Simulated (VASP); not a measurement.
# Sr2NbTlO6: single point with PBE

The system is Sr2NbTlO6.

```
Sr Tl Nb O
1.0
     0.00000    4.13475    4.13475
     4.13475    0.00000    4.13475
     4.13475    4.13475    0.00000
Sr Tl Nb O
2 1 1 6
Direct
  0.25000 0.25000 0.25000
  0.75000 0.75000 0.75000
  0.00000 0.00000 0.00000
  0.50000 0.50000 0.50000
  0.74510 0.25490 0.25490
  0.25490 0.74510 0.25490
  0.25490 0.74510 0.74510
  0.74510 0.25490 0.74510
  0.25490 0.25490 0.74510
  0.74510 0.74510 0.25490
```

- Program: VASP 6.6.1
- Task: single point
- Functional: PBE
- Potentials or basis: VASP PAW PBE potentials, release 64 (Sr_sv, Tl_d, Nb_sv, O)
- Cutoff: 600 eV
- k mesh: 6 × 6 × 6
- Occupations: fermi-dirac, width 0.1 eV
- Spin: no spin polarisation

- Pressure: 4.4 GPa
- Largest force: 2.772 eV/Å
- Band gap on the k mesh: 2.97 eV

Forces on the atoms (eV/Å):
```
Sr   0.000  0.000  0.000
Sr   0.000  0.000  0.000
Tl   0.000  0.000  0.000
Nb   0.000  0.000  0.000
O    2.772  0.000  0.000
O    0.000  2.772  0.000
O   -2.772  0.000  0.000
O    0.000 -2.772  0.000
O    0.000  0.000  2.772
O    0.000  0.000 -2.772
```

Levels at points of the mesh, in eV from the valence-band top:
| k point | band 37 | band 38 | band 39 | band 40 | band 41 | band 42 | band 43 | band 44 | band 45 | band 46 |
| --- | --- | --- | --- | --- | --- | --- | --- | --- | --- | --- |
| (0.00, 0.00, 0.00) | -1.16 | -1.16 | -0.49 | -0.49 | -0.49 | 3.01 | 3.01 | 3.01 | 3.48 | 4.62 |
| (0.50, 0.00, 0.00) | -1.30 | -1.09 | -0.95 | 0.00 | 0.00 | 2.97 | 3.12 | 3.12 | 5.31 | 6.03 |
| (0.50, 0.50, 0.00) | -1.42 | -1.42 | -1.29 | -1.29 | -0.56 | 2.99 | 3.18 | 3.63 | 3.63 | 6.00 |

Run time: 5 min on 1 thread of Intel Xeon 8481C, with other jobs on the host, peak memory 0.41 GiB.

Caveat: the cell stands under pressure; spin-orbit coupling is left out, which moves the levels of the heavy elements; forces of over 1 eV/Å act on the atoms, so gaps and moduli don't describe the material at rest. A k mesh can miss the band edges.
